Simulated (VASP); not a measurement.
A run of VASP 6.6.1:

INCAR

```
SYSTEM = Al2O3
PREC = Accurate
ENCUT = 520
EDIFF = 1E-6
ISMEAR = 0
SIGMA = 0.01
LREAL = .False.
LASPH = .True.
NELM = 100
ALGO = Normal
ISIF = 2
LWAVE = .False.
LCHARG = .False.
GGA = CA
NBANDS = 35
```

File KPOINTS:

```
Automatic mesh
0
Gamma
  5 5 5
  0 0 0
```

POSCAR

```
Al2O3
1.0
    2.3802500000      1.3742379782      4.3318666667
   -2.3802500000      1.3742379782      4.3318666667
    0.0000000000     -2.7484759565      4.3318666667
Al O
4 6
Direct
    0.3520369811      0.3520369811      0.3520369811
    0.1479630189      0.1479630189      0.1479630189
    0.6479630189      0.6479630189      0.6479630189
    0.8520369811      0.8520369811      0.8520369811
    0.5556425053      0.9443574947      0.2500000000
    0.2500000000      0.5556425053      0.9443574947
    0.9443574947      0.2500000000      0.5556425053
    0.4443574947      0.0556425053      0.7500000000
    0.7500000000      0.4443574947      0.0556425053
    0.0556425053      0.7500000000      0.4443574947
```

Potentials or basis: VASP PAW LDA potentials, release 64 (Al, O).

Launch:

```bash
$ cat potpaw_LDA.64/Al/POTCAR potpaw_LDA.64/O/POTCAR > POTCAR
$ mpirun -np 1 vasp_std > vasp.out
```

Hardware: 1 thread of Intel(R) Xeon(R) Platinum 8259CL CPU @ 2.50GHz (Skylake/Cascade Lake), on a shared host.

Question: How long does it take, and how much memory?

Answer: Run time: 64 s on 1 thread of Intel(R) Xeon(R) Platinum 8259CL CPU @ 2.50GHz (Skylake/Cascade Lake), with other jobs on the host, peak memory 0.2 GiB. Counts: scf iterations 12, k points 19.
